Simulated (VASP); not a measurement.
**TaH3Br2: single point with PBE**

The system is TaH3Br2.

```xyz
6
Lattice="4.4134 0.0000 0.0000 -2.2067 3.8221 0.0000 0.0000 0.0000 7.0784" Properties=species:S:1:pos:R:3 pbc="T T T"
Ta    0.0000    0.0000    0.0000
H     2.2067    1.2740    2.5058
H     0.0000    2.5481    4.5726
H     0.0000    0.0000    3.5392
Br    2.2067    1.2740    5.2579
Br    0.0000    2.5481    1.8205
```

The cell was generated, and may not be a known phase.

```
Program                : VASP 6.6.1
Task                   : single point
Functional             : PBE
Potentials or basis    : VASP PAW PBE potentials, release 64 (Ta_pv, H, Br)
Cutoff                 : 500 eV
k mesh                 : 6 × 6 × 4
Occupations            : gaussian, width 0.1 eV
Spin                   : no spin polarisation
Dipole correction      : no
Further INCAR settings : ALGO = Normal; EDIFF = 1e-06; NBANDS = 23
```

```json
{"Pressure": "-13.3 GPa", "Largest force": "2.096 eV/Å", "Band gap on the k mesh": "zero (bands 14 and 15 overlap by 0.33 eV)"}
```

Forces in eV/Å, atoms in the order of the input:
```
Ta   0.000  0.000  0.000
H    0.000  0.000 -0.099
H    0.000  0.000  0.099
H    0.000  0.000  0.000
Br   0.000  0.000  2.096
Br   0.000  0.000 -2.096
```

Stress tensor (GPa, compression positive):
```
-11.69   0.00   0.00
  0.00 -11.69   0.00
  0.00   0.00 -16.44
```

Levels at points of the mesh, in eV from the Fermi level:
| k point | band 12 | band 13 | band 14 | band 15 | band 16 | band 17 |
| --- | --- | --- | --- | --- | --- | --- |
| (0.00, 0.00, 0.00) | -2.58 | -0.96 | -0.14 | -0.14 | -0.14 | 0.83 |
| (0.50, 0.00, 0.00) | -1.21 | -0.37 | 0.12 | 0.41 | 0.46 | 0.58 |
| (0.00, 0.00, 0.50) | -1.22 | -1.03 | -0.15 | -0.15 | 0.26 | 0.92 |
| (0.50, 0.00, 0.50) | -0.83 | -0.56 | -0.49 | 0.33 | 0.46 | 0.48 |

Wall time 76 s on 1 thread of Intel Xeon 8481C (shared host), peak memory 0.26 GiB.

Caveat: the cell stands under tension; spin-orbit coupling is left out, which moves the levels of the heavy elements; forces of over 1 eV/Å act on the atoms, so gaps and moduli don't describe the material at rest.
